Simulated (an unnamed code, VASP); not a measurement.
**BAs in VASP and in the unnamed code**

The input POSCAR:

```
BAs
1.0
    0.0000000000      2.4875938840      2.2962405084
    2.4875938840      0.0000000000      2.2962405084
    2.4875938840      2.4875938840      0.0000000000
B As
1 1
Direct
    0.0000000000      0.0000000000      0.0000000000
    0.7500000000      0.7500000000      0.7500000000
```

INCAR.step1

```
SYSTEM = BAs
PREC = Accurate
ENCUT = 520
ISMEAR = 0
SIGMA = 0.05
LREAL = .FALSE.
LASPH = .TRUE.
NELM = 60
NBANDS = 11
GGA = PE
ALGO = Normal
EDIFF = 1E-4
LWAVE = .TRUE.
LCHARG = .FALSE.
```

Contents of INCAR.step2:

```
SYSTEM = BAs
PREC = Accurate
ENCUT = 520
EDIFF = 1E-7
ISMEAR = 0
SIGMA = 0.05
LREAL = .FALSE.
LASPH = .TRUE.
NELM = 60
ALGO = Normal
ISIF = 2
LWAVE = .FALSE.
LCHARG = .TRUE.
METAGGA = R2SCAN
LMIXTAU = .TRUE.
LELF = .TRUE.
LVHAR = .TRUE.
NBANDS = 11
ISTART = 1
```

The input KPOINTS:

```
regular mesh
0
G
  10 10 10
  0 0 0
```

Input for the unnamed code:

```yaml
crystal:
  lattice:
    - [0.0, 2.487593884, 2.2962405084]
    - [2.487593884, 0.0, 2.2962405084]
    - [2.487593884, 2.487593884, 0.0]
  atoms:
    - { symbol: B, position: [0.0, 0.0, 0.0] }
    - { symbol: As, position: [0.75, 0.75, 0.75] }
basis:
  ecutwfc: 500
kpoints:
  mp_grid: { grid: [10, 10, 10] }
hamiltonian:
  xc: r2scan
scf:
  occupations: { method: gaussian, width: 0.05 }
output:
  forces: true
  stress: true
  eigenvalues: true
  write_density: true
  write_potential: true
  elf: true
  volumetric_format: npy
```

Change from the starting cell: strain +0.040 along x and y, -0.040 along z, atoms carried along.

Alike in both runs: task single point; functional r2SCAN; k mesh 10 × 10 × 10; occupations gaussian, width 0.05 eV; no spin polarisation.

|  | VASP | unnamed code |
| --- | --- | --- |
| version | VASP 6.6.1 | unnamed code |
| potentials or method | VASP PAW PBE potentials, release 64 (B, As) | scalar-relativistic, plane waves, PAW |
| plane-wave cutoff (eV) | 520 | 500 |
| valence electrons in the cell | 8 | 18 |

```csv
,VASP,unnamed code,unnamed code less VASP
gap on the k mesh at the Fermi level (eV),0.23,0.22,-0.002
least direct gap on the mesh (eV),2.57,2.57,-0.004
pressure (GPa),-4.8,-4.9,-0.16
"traceless stress, the component that is largest in VASP (GPa)",10.12,10.13,+0.011
```

VASP's potentials were made for PBE, not for r2SCAN. VASP's potentials hold 8 valence electrons a cell and the unnamed code's 18, so a difference there can come from the potentials and not from the codes.

Cost of the runs:

- unnamed code: 6.1 s of wall time on 2 threads of an Intel Xeon Platinum 8259CL (Skylake/Cascade Lake), started by `dft run input.yaml --threads 2 --pin off --max-ram 5120MiB --backend cpu --events-out ev --progress --plain --runs-dir out`.

Each time is that of a single run on a host shared with other jobs, which can slow it. A time includes anything else that the run computed. The unnamed code was a development build. These times show the scale of the cost.
